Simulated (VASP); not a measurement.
Here is a VASP 6.6.1 calculation.

INCAR

```
SYSTEM = KTmTe2
ALGO = Normal
EDIFF = 1E-6
ENCUT = 600
GGA = PE
GGA_COMPAT = .False.
ISIF = 2
ISMEAR = 0
LASPH = .True.
LCHARG = .False.
LMAXMIX = 6
LREAL = .False.
LWAVE = .False.
NBANDS = 30
NELM = 200
PREC = Accurate
SIGMA = 0.1
```

KPOINTS

```
k-points
0
Gamma
  6 6 2
  0 0 0
```

POSCAR

```
KTmTe2
1.0
    4.1381944300      0.0000000000      0.0000000000
   -2.0690972100      3.5837815000      0.0000000000
    0.0000000000      0.0000000000      7.7979506100
K Tm Te
1 1 2
Direct
    0.0000000000      0.0000000000      0.5000000000
    0.0000000000      0.0000000000      0.0000000000
    0.6666666700      0.3333333300      0.7979580200
    0.3333333300      0.6666666700      0.2020419800
```

Potentials or basis: VASP PAW PBE potentials, release 64 (K_sv, Tm, Te).

The run is started by

```sh
$ cat potpaw_PBE.64/K_sv/POTCAR potpaw_PBE.64/Tm/POTCAR potpaw_PBE.64/Te/POTCAR > POTCAR
$ mpirun -np 1 vasp_std > vasp.out
```

(1) Predict the pressure.

(2) Predict the largest force.

(3) Estimate the band gap on the k mesh.

Results:

(1) 11.7 GPa.

(2) 1.311 eV/Å.

(3) zero (band 22 reaches 4.88 eV, above the bottom of band 23 at 3.94 eV).

Caveat: the k points lie up to 0.40 Å⁻¹ apart; spin-orbit coupling is left out, which moves the levels of the heavy elements; without U or exact exchange the f levels are misplaced, which can close gaps and shift moments and volumes; forces of over 1 eV/Å act on the atoms, so gaps and moduli don't describe the material at rest.

The PBE single point behind this (4 atoms in its input) took 4.2 min of wall time on one MPI rank of Intel Xeon Platinum 8259CL (Skylake/Cascade Lake). The host was shared, so the time is rough.
